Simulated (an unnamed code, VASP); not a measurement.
One calculation of K2IBr, two programs

INCAR

```
SYSTEM = K2IBr
  PREC = Accurate
  ENCUT = 520
  EDIFF = 1E-6
  ISMEAR = -1
  SIGMA = 0.02
  LREAL = .False.
  LASPH = .True.
  NELM = 100
  ALGO = Normal
  ISIF = 2
  LWAVE = .False.
  LCHARG = .False.
  GGA = PE
  NBANDS = 24
```

File KPOINTS:

```
Automatic mesh
0
Gamma
  6 6 6
  0 0 0
```

POSCAR

```
K2IBr
1.0
    2.4917880368      1.3961903085      7.9198856884
   -2.4917880368      1.3961903085      7.9198856884
    0.0000000000     -2.7923806167      7.9198856884
Br I K
1 1 2
Direct
    1.0000000000      0.0000000000      0.0000000000
    0.5000000000      0.5000000000      0.5000000000
    0.2549275425      0.2549275425      0.2575907581
    0.7450724575      0.7450724575      0.7424092419
```

Input for the unnamed code:

```yaml
crystal:
  lattice:
    - [2.4917880368, 1.3961903085, 7.9198856884]
    - [-2.4917880368, 1.3961903085, 7.9198856884]
    - [0.0, -2.7923806167, 7.9198856884]
  atoms:
    - { symbol: Br, position: [1.0, 0.0, 0.0] }
    - { symbol: I, position: [0.5, 0.5, 0.5] }
    - { symbol: K, position: [0.2549275425, 0.2549275425, 0.2575907581] }
    - { symbol: K, position: [0.7450724575, 0.7450724575, 0.7424092419] }
kpoints:
  mp_grid: { grid: [6, 6, 6] }
  band_path:
    path:
      - [0.0, 0.0, 0.0]
      - [0.5, 0.5, 0.5]
      - [0.8126147454, 0.1873852546, 0.5]
      - [0.5, -0.1873852546, 0.1873852546]
      - [0.5, 0.0, 0.0]
      - [0.3436926273, -0.3436926273, 0.0]
      - [0.6563073727, 0.0, 0.3436926273]
      - [0.5, 0.0, 0.5]
    npoints: 1
hamiltonian:
  xc: pbe
scf:
  occupations: { method: fermi_dirac, width: 0.02 }
  n_extra_bands: 5
output:
  forces: true
  stress: true
  eigenvalues: true
```

Change from the starting cell: uniaxial_x strain +3.0%.

Alike in both runs: task single point; functional PBE; k mesh 6 × 6 × 6; occupations fermi-dirac, width 0.02 eV; no spin polarisation.

```csv
,VASP,unnamed code
version,VASP 6.6.1,unnamed code
potentials or method,"VASP PAW PBE potentials, release 64 (Br, I, K_sv)","plane waves, PAW"
plane-wave cutoff (eV),520,420
valence electrons in the cell,32,42
```

|  | VASP | unnamed code | unnamed code less VASP |
| --- | --- | --- | --- |
| gap on the k mesh at the Fermi level (eV) | 3.76 | 3.77 | +0.003 |
| pressure (GPa) | 0.2 | 0.2 | -0.03 |
| traceless stress, the component that is largest in VASP (GPa) | -0.25 | -0.25 | +0.001 |
| rms of the force components (eV/Å) | 0.004 | 0.004 | 0.0000 |

Atom by atom the forces differ by 0.000 eV/Å (rms over components). VASP's potentials hold 32 valence electrons a cell and the unnamed code's 42, so a difference there can come from the potentials and not from the codes.

Spin-orbit coupling is off throughout.

Cost of the runs:

|  | unnamed code | VASP |
| --- | --- | --- |
| wall time | 11 s | not given |
| run on | 4 threads | 1 core |
| processor | not recorded | Intel Xeon Platinum 8259CL (Skylake/Cascade Lake) |
| launch command | `dft run input.yaml --threads 4 --pin off --max-ram 3686MiB --backend cpu --events-out ev --progress --plain --runs-dir out` | `mpirun -np 1 vasp_std > vasp.out` |

Each run was timed once on a host shared with other jobs, which can slow it. A time includes anything else that the run computed. The unnamed code was a development build. These times show the scale of the cost.
